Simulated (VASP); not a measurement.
# Ni (Fm-3m) in VASP: further runs

Ni is run at these levels: LDA; tasks: single point.

Program: VASP 6.6.1. These are calculated values, not measurements. Logs are shortened: lines on timing, memory, paths and dates and some standing lists are left out, and cuts for length are marked.

**1. The cell of the first run**

It takes space group Fm-3m (No. 225, cubic). The conventional cell has a = 3.421 Å, b = 3.421 Å, c = 3.421 Å, α = 90.00°, β = 90.00°, γ = 90.00°. Within 3.2 Å of Ni (site symmetry m-3m) lie 12 Ni at 2.42 Å.

**2. Single point, LDA**

The input, INCAR:

```
PREC     = Accurate       # precision mode
ENCUT    = 520            # plane-wave cutoff, eV
EDIFF    = 1E-6           # SCF threshold, eV
ISMEAR   = -1             # smearing method
SIGMA    = 0.1            # smearing width, eV
LREAL    = False          # projectors in reciprocal space
LASPH    = True           # aspherical terms in the spheres
NELM     = 100            # most SCF steps
ALGO     = Normal         # electronic algorithm
ISIF     = 2              # what is computed and relaxed
LWAVE    = False          # write WAVECAR
LCHARG   = False          # write CHGCAR
GGA      = CA             # functional
NBANDS   = 11             # bands
```

The input, KPOINTS:

```
regular mesh
0
Gamma
  26 26 26
```

The input, POSCAR:

```
Ni
1.0
    0.0000000000      1.7104399103      1.7104399103
    1.7104399103      0.0000000000      1.7104399103
    1.7104399103      1.7104399103      0.0000000000
Ni
1
Direct
    0.0000000000      0.0000000000      0.0000000000
```

Potentials or basis: VASP PAW LDA potentials, release 64 (Ni).

Started as:

```sh
> cat potpaw_LDA.64/Ni/POTCAR > POTCAR
> mpirun -np 1 vasp_std > vasp.out
```

OUTCAR:

```text
PREC = Accurate
   ENCUT = 520
   EDIFF = 1E-6
   ISMEAR = -1
   LREAL = False
   LASPH = True
   NELM = 100
   ISIF = 2
   GGA = CA

 ion  position               nearest neighbor table
   1  0.000  0.000  0.000-

  LATTYP: Found a face centered cubic cell.
 ALAT       =     3.4208798206

  Lattice vectors:

 A1 = (   0.0000000000,   1.7104399103,   1.7104399103)
 A2 = (   1.7104399103,   0.0000000000,   1.7104399103)
 A3 = (   1.7104399103,   1.7104399103,   0.0000000000)

Analysis of symmetry for initial positions (statically):
=====================================================================
 Subroutine PRICEL returns:
 Original cell was already a primitive cell.

 Routine SETGRP: Setting up the symmetry group for a
 face centered cubic supercell.

 Subroutine GETGRP returns: Found 48 space group operations
 (whereof 48 operations were pure point group operations)
 out of a pool of 48 trial point group operations.

The static configuration has the point symmetry O_h .

Analysis of symmetry for dynamics (positions and initial velocities):
=====================================================================
 Subroutine PRICEL returns:
 Original cell was already a primitive cell.

 Routine SETGRP: Setting up the symmetry group for a
 face centered cubic supercell.

 Subroutine GETGRP returns: Found 48 space group operations
 (whereof 48 operations were pure point group operations)
 out of a pool of 48 trial point group operations.

The dynamic configuration has the point symmetry O_h .

 Subroutine INISYM returns: Found 48 space group operations
 (whereof 48 operations are pure point group operations),
 and found     1 'primitive' translations

----------------------------------------------------------------------------------------

                                     Primitive cell

  volume of cell :      10.0081

  direct lattice vectors                    reciprocal lattice vectors
     0.000000000  1.710439910  1.710439910    -0.292322459  0.292322459  0.292322459
     1.710439910  0.000000000  1.710439910     0.292322459 -0.292322459  0.292322459
     1.710439910  1.710439910  0.000000000     0.292322459  0.292322459 -0.292322459

  length of vectors
     2.418927319  2.418927319  2.418927319     0.506317351  0.506317351  0.506317351

  position of ions in fractional coordinates (direct lattice)
     0.000000000  0.000000000  0.000000000

  ion indices of the primitive-cell ions
   primitive index   ion index
                 1           1

----------------------------------------------------------------------------------------

 KPOINTS: regular mesh

Automatic generation of k-mesh.
 Grid dimensions read from file:
 generate k-points for:   26   26   26

 Generating k-lattice:

  Cartesian coordinates                     Fractional coordinates (reciprocal lattice)
    -0.011243171  0.011243171  0.011243171     0.038461538  0.000000000  0.000000000
     0.011243171 -0.011243171  0.011243171     0.000000000  0.038461538  0.000000000
     0.011243171  0.011243171 -0.011243171     0.000000000  0.000000000  0.038461538

  Length of vectors
     0.019473744  0.019473744  0.019473744

  Shift w.r.t. Gamma in fractional coordinates (k-lattice)
     0.000000000  0.000000000  0.000000000

 Subroutine IBZKPT returns following result:
 ===========================================

 Found    511 irreducible k-points:

 Following reciprocal coordinates:
            Coordinates               Weight
  0.000000  0.000000  0.000000      1.000000
  0.038462  0.000000  0.000000      8.000000
  0.076923  0.000000  0.000000      8.000000
  0.115385  0.000000  0.000000      8.000000
  0.153846  0.000000  0.000000      8.000000
  0.192308  0.000000  0.000000      8.000000
[... 16 lines left out ...]
  0.346154  0.038462  0.000000     24.000000
  0.384615  0.038462  0.000000     24.000000
 [... further k-points ...]
   k-points           NKPTS =    511   k-points in BZ     NKDIM =    511   number of bands    NBANDS=     11
   number of dos      NEDOS =    301   number of ions     NIONS =      1
   total plane-waves  NPLWV =   5832
   dimension x,y,z NGX =    18 NGY =   18 NGZ =   18
   dimension x,y,z NGXF=    36 NGYF=   36 NGZF=   36
   ions per type =               1
   NGX,Y,Z   is equivalent  to a cutoff of  12.37, 12.37, 12.37 a.u.
   NGXF,Y,Z  is equivalent  to a cutoff of  24.74, 24.74, 24.74 a.u.
 SYSTEM =  unknown system
   PREC   = accura    normal or accurate (medium, high low for compatibility)
   ISTART =      0    job   : 0-new  1-cont  2-samecut
   ICHARG =      2    charge: 1-file 2-atom 10-const
   ISPIN  =      1    spin polarized calculation?
   LNONCOLLINEAR =      F non collinear calculations
   LSORBIT =      F    spin-orbit coupling
   LASPH  =      T    aspherical Exc in radial PAW
   ENCUT  =  520.0 eV  38.22 Ry    6.18 a.u.   4.50  4.50  4.50*2*pi/ulx,y,z
   NELM   =    100;   NELMIN=  2; NELMDL= -5     # of ELM steps
   EDIFF  = 0.1E-05   stopping-criterion for ELM
   LREAL  =      F    real-space projection
   EDIFFG = 0.1E-04   stopping-criterion for IOM
   NSW    =      0    number of steps for IOM
   IBRION =     -1    ionic relax: 0-MD 1-quasi-New 2-CG
   NFREE  =      0    steps in history (QN), initial steepest desc. (CG)
   ISIF   =      2    stress and relaxation
   ISYM   =      2    0-nonsym 1-usesym 2-fastsym
   POTIM  = 0.5000    time-step for ionic-motion
   TEBEG  =    0.0;   TEEND  =   0.0 temperature during run
   PSTRESS=    0.0 pullay stress
   NELECT =      10.0000    total number of electrons
   NUPDOWN=      -1.0000    fix difference up-down
   EMIN   =  10.00;   EMAX   =-10.00  energy-range for DOS
   EFERMI =   0.00;   METHOD = LEGACY
   ISMEAR =    -1;   SIGMA  =   0.10  broadening in eV -4-tet -1-fermi 0-gaus
   EFERMI_NEDOS =   21; number of points for ismear=-14 and -15
   IALGO  =     38    algorithm
   IMIX   =      4    mixing-type and parameters
     AMIX     =   0.40;   BMIX     =  1.00
     AMIX_MAG =   1.60;   BMIX_MAG =  1.00
  volume/ion in A,a.u.               =      10.01        67.54
  Fermi-wavevector in a.u.,A,eV,Ry     =   1.636655  3.092829 36.445082  2.678638
  Thomas-Fermi vector in A             =   2.727925
   LORBIT       =      0    0 simple, 1 ext, 2 COOP (PROOUT), +10 PAW based schemes
   GGA     = CA    functional components
   LHFCALC =     F    Hartree Fock is set to
   AEXX    =    0.0000 exact exchange contribution
   IVDW    =     0    specifies the selected vdW correction
   LEPSILON=     F    determine dielectric tensor
   LRPA    =     F    only Hartree local field effects (RPA)
 non-spin polarized calculation
  energy-cutoff  :      520.00
  volume of cell :       10.01
 maximum number of plane-waves:       290
 NGX is ok and might be reduce to    18
   NGX =  9   NGY =  9   NGZ =  9

 number of electron      10.0000000 magnetization

 number of electron       9.9999991 magnetization

 Free energy of the ion-electron system (eV)
  ---------------------------------------------------
  ext. energy  EPLUGINS =         0.00000000
  ---------------------------------------------------
  free energy    TOTEN  =        -6.59073849 eV

  energy without entropy =       -6.50812262  energy(sigma->0) =       -6.54943056

 E-fermi :  10.1551     XC(G=0): -14.1143

 val. band max:       10.1534170911   @ k =  -0.3462   0.3846   0.1538
 cond. band min:      10.1576380776   @ k =   0.3846   0.1154   0.0000
 fundamental gap:      0.0042209864
 Fermi energy:        10.1550926664

 k-point     1 :       0.0000    0.0000    0.0000
  band No.  band energies     occupation
      1       0.7149      2.00000
      2       8.0149      2.00000
      3       8.0149      2.00000
      4       8.0149      2.00000
      5       9.2916      1.99964
      6       9.2916      1.99964
      7      34.7420      0.00000
      8      39.1953      0.00000
      9      39.1953      0.00000
     10      39.1953      0.00000
     11      42.5365      0.00000

 k-point     2 :       0.0385    0.0000    0.0000
  band No.  band energies     occupation
      1       0.7767      2.00000
      2       7.9964      2.00000
      3       8.0302      2.00000
      4       8.0302      2.00000
      5       9.2846      1.99967
      6       9.2846      1.99967
      7      34.6152      0.00000
      8      38.2476      0.00000
      9      39.0654      0.00000
     10      39.0654      0.00000
     11      42.7315      0.00000

 k-point     3 :       0.0769    0.0000    0.0000
  band No.  band energies     occupation
      1       0.9609      2.00000
      2       7.9432      2.00000
      3       8.0735      2.00000
      4       8.0735      2.00000
      5       9.2664      1.99972
      6       9.2664      1.99972
      7      34.0241      0.00000
      8      36.8574      0.00000
      9      38.7501      0.00000
     10      38.7501      0.00000
     11      43.2207      0.00000

 k-point     4 :       0.1154    0.0000    0.0000
  band No.  band energies     occupation
      1       1.2633      2.00000
      2       7.8628      2.00000
      3       8.1358      2.00000
      4       8.1358      2.00000
      5       9.2457      1.99978
      6       9.2457      1.99978
      7      32.6139      0.00000
      8      36.1025      0.00000
      9      38.3672      0.00000
     10      38.3672      0.00000
     11      43.4954      0.00000
[... 239 lines left out ...]
 k-point    22 :       0.3077    0.0385    0.0000
  band No.  band energies     occupation
      1       3.8523      2.00000
      2       7.6203      2.00000
      3       8.1849      2.00000
      4       8.2277      2.00000
      5       9.4988      1.99718
      6       9.6571      1.98634
      7      23.5091      0.00000
      8      34.1969      0.00000
      9      35.5573      0.00000
     10      38.3705      0.00000
     11      40.5703      0.00000

 k-point    23 :       0.3462    0.0385    0.0000
  band No.  band energies     occupation
      1       4.4024      2.00000
      2       7.8244      2.00000
      3       8.1164      2.00000
      4       8.1704      2.00000
      5       9.6939      1.98033
      6       9.8024      1.94289
      7      21.7084      0.00000
      8      33.8434      0.00000
      9      35.4115      0.00000
     10      37.8245      0.00000
     11      40.1852      0.00000

 k-point    24 :       0.3846    0.0385    0.0000
  band No.  band energies     occupation
      1       4.8118      2.00000
      2       8.0455      2.00000
      3       8.1105      2.00000
      4       8.2157      2.00000
      5       9.9044      1.84928
      6       9.9362      1.79847
      7      20.0484      0.00000
      8      33.5263      0.00000
      9      35.3544      0.00000
     10      37.2443      0.00000
     11      39.9431      0.00000

 [... further k-points ...]
[... 5 lines left out ...]
  --------------------------------------------------------------------------------------
  -------------------------------------------------------------------------------------
  Total       -0.0002966     -0.0002966     -0.0002966      0.0000000      0.0000000      0.0000000
  in kB       -0.0474880     -0.0474880     -0.0474880      0.0000000      0.0000000      0.0000000
  external PRESSURE =      -0.0474880 kB  Pullay stress =       0.0000000 kB

 VOLUME and BASIS-vectors are now :
 -----------------------------------------------------------------------------
  energy-cutoff  :      520.00
  volume of cell :       10.01
      direct lattice vectors                 reciprocal lattice vectors
     0.000000000  1.710439910  1.710439910    -0.292322459  0.292322459  0.292322459
     1.710439910  0.000000000  1.710439910     0.292322459 -0.292322459  0.292322459
     1.710439910  1.710439910  0.000000000     0.292322459  0.292322459 -0.292322459

 POSITION                                       TOTAL-FORCE (eV/Angst)
 -----------------------------------------------------------------------------------
      0.00000      0.00000      0.00000         0.000000      0.000000      0.000000
 -----------------------------------------------------------------------------------
    total drift:                                0.000000      0.000000     -0.000000

  FREE ENERGIE OF THE ION-ELECTRON SYSTEM (eV)
  ---------------------------------------------------
  free  energy   TOTEN  =        -6.5907384860 eV

  energy  without entropy=       -6.5081226249  energy(sigma->0) =       -6.54943056
```

It took 28 s on 1 thread of Intel Xeon Platinum 8375C at 2.90GHz (Ice Lake), shared host; peak memory 0.16 GiB.

Results:

```yaml
Free_energy: -6.5907 eV
Pressure: 0.0 GPa
Band_gap_on_the_k_mesh: zero (band 5 reaches 10.33 eV, above the bottom of band 6 at 9.24 eV)
```

Caveat: the run has no spin polarisation. Spin polarisation is off, so any magnetic state and its effect on volume and gap are missing.

**3. Single point, LDA, collinear spin, ferromagnetic start**

This run uses another cell than the first one, of 10.04 Å³/atom, 1.004 times its volume.

The input, INCAR:

```
PREC     = Accurate       # precision mode
ENCUT    = 520            # plane-wave cutoff, eV
EDIFF    = 1E-6           # SCF threshold, eV
ISMEAR   = -1             # smearing method
SIGMA    = 0.05           # smearing width, eV
LREAL    = False          # projectors in reciprocal space
LASPH    = True           # aspherical terms in the spheres
NELM     = 150            # most SCF steps
ALGO     = Normal         # electronic algorithm
ISIF     = 2              # what is computed and relaxed
LWAVE    = False          # write WAVECAR
LCHARG   = True           # write CHGCAR
ISPIN    = 2              # spin polarisation
MAGMOM   = 0.607          # initial moments
LORBIT   = 11             # projections on sites
LMAXMIX  = 4              # l up to which the mixer works
GGA      = CA             # functional
LELF     = True           # ELF
LVHAR    = True         
NBANDS   = 15             # bands
```

The input, KPOINTS:

```
regular mesh
0
Gamma
  3 3 3
```

The input, POSCAR:

```
Ni
1.0
    0.0000000000      1.7124646296      1.7124646296
    1.7124646296      0.0000000000      1.7124646296
    1.7124646296      1.7124646296      0.0000000000
Ni
1
Direct
    0.0000000000      0.0000000000      0.0000000000
```

Potentials or basis: VASP PAW LDA potentials, release 64 (Ni).

Started as:

```sh
> cat potpaw_LDA.64/Ni/POTCAR > POTCAR
> mpirun -np 1 vasp_std > vasp.out
```

It took 3.8 s on 1 thread of Intel Xeon Platinum 8488C (Sapphire Rapids), shared host; peak memory 0.11 GiB.

The run converged. Its results:

```yaml
Free_energy: -6.3961 eV
Pressure: 9.8 GPa
Net_moment: 1.11 μB per cell
Site_moments: Ni +1.10 μB
Valence_electrons_inside_the_program's_atomic_spheres: Ni 9.45
```

Levels at points of the mesh, in eV from the Fermi level:
Spin up:
| k point | band 2 | band 3 | band 4 | band 5 | band 6 | band 7 | band 8 | band 9 | band 10 | band 11 |
| --- | --- | --- | --- | --- | --- | --- | --- | --- | --- | --- |
| (0.00, 0.00, 0.00) | -2.72 | -2.72 | -2.72 | -1.52 | -1.52 | 24.87 | 29.19 | 29.19 | 29.19 | 32.35 |
Spin down:
```csv
k point,band 1,band 2,band 3,band 4,band 5,band 6,band 7,band 8,band 9
"(0.00, 0.00, 0.00)",-9.05,-1.65,-1.65,-1.65,-0.41,-0.41,24.90,29.34,29.34
```

Caveat: the k points lie up to 1.06 Å⁻¹ apart.

[end of part 1 of 2]
